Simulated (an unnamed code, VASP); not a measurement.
**One calculation of NiCl, two programs**

```
Ni Cl
1.0
     3.05990    0.00000    0.00000
     0.00000    3.05990    0.00000
     0.00000    0.00000    3.05990
Ni Cl
1 1
Direct
  0.50000 0.50000 0.50000
  0.00000 0.00000 0.00000
```

Alike in both runs: functional r2SCAN; k mesh 5 × 5 × 5; no spin polarisation.

The unnamed code relaxed the structure, and its values are those at the end. VASP's run is a single point on that final structure, the one shown.

|  | VASP | unnamed code |
| --- | --- | --- |
| version | VASP 6.6.1 | unnamed code |
| potentials or method | VASP PAW PBE potentials, release 64 (Ni, Cl) | PAW plane waves |
| plane-wave cutoff (eV) | 660 | 500 |
| occupations | fermi-dirac, width 0.1 eV | fermi-dirac |
| valence electrons in the cell | 17 | 25 |

```csv
,VASP,unnamed code,unnamed code less VASP
gap on the k mesh at the Fermi level (eV),none,none,-
pressure (GPa),0.0,0.0,-0.01
```

VASP's potentials were made for PBE, not for r2SCAN. A gap of «none» marks a metal or a gap that the smearing closes. VASP's potentials hold 17 valence electrons a cell and the unnamed code's 25, so a difference there can come from the potentials and not from the codes.

The k mesh is coarse, so the values compare programs but aren't converged.

Cost of the runs:

- unnamed code: 14 s of wall time on 1 thread of an Arm Neoverse V1, started by `dft run input.yaml --threads 1 --pin off --max-ram 2560MiB --backend cpu --events-out ev --progress --plain --runs-dir out`.

Each run was timed once on a shared host, so it is rough. The unnamed code's time covers its whole relaxation, of 8 steps. The unnamed code was a development build. These times show the scale of the cost.
